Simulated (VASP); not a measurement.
Input of a VASP 6.6.1 run:

File INCAR:

```
PREC = Accurate ; ENCUT = 520
EDIFF = 1E-6 ; ISMEAR = 0
SIGMA = 0.05 ; LREAL = F
LASPH = T ; NELM = 150
ALGO = Normal ; ISIF = 2
LWAVE = F ; LCHARG = T
ISPIN = 2 ; MAGMOM = 0.05 0
LORBIT = 11 ; LMAXMIX = 6
GGA = PS ; LELF = T
LVHAR = T ; NBANDS = 20
```

The input KPOINTS:

```
regular mesh
0
Gamma
  10 10 10
```

Contents of POSCAR:

```
PaSi
1.0
    3.3784776996      0.0000000000      0.0000000000
    0.0000000000      3.3784776996      0.0000000000
    0.0000000000      0.0000000000      3.3784776996
Pa Si
1 1
Direct
    0.0000000000      0.0000000000      0.0000000000
    0.5000000000      0.5000000000      0.5000000000
```

Potentials or basis: VASP PAW PBE potentials, release 64 (Pa, Si).

The run is started by

```console
$ cat potpaw_PBE.64/Pa/POTCAR potpaw_PBE.64/Si/POTCAR > POTCAR
$ mpirun -np 1 vasp_std > vasp.out
```

Estimate the net moment.

0.00 μB per cell.

Estimate the pressure.

5.5 GPa.

Caveat: the cell stands under pressure; the PAW data sets were made with another functional, which shifts forces and pressure a little.

Time and hardware: the PBEsol single point behind this (2 atoms in its input) needed 47 s on one MPI rank of Intel Xeon Platinum 8559C (Emerald Rapids). The host was shared with other jobs, which can slow a run.
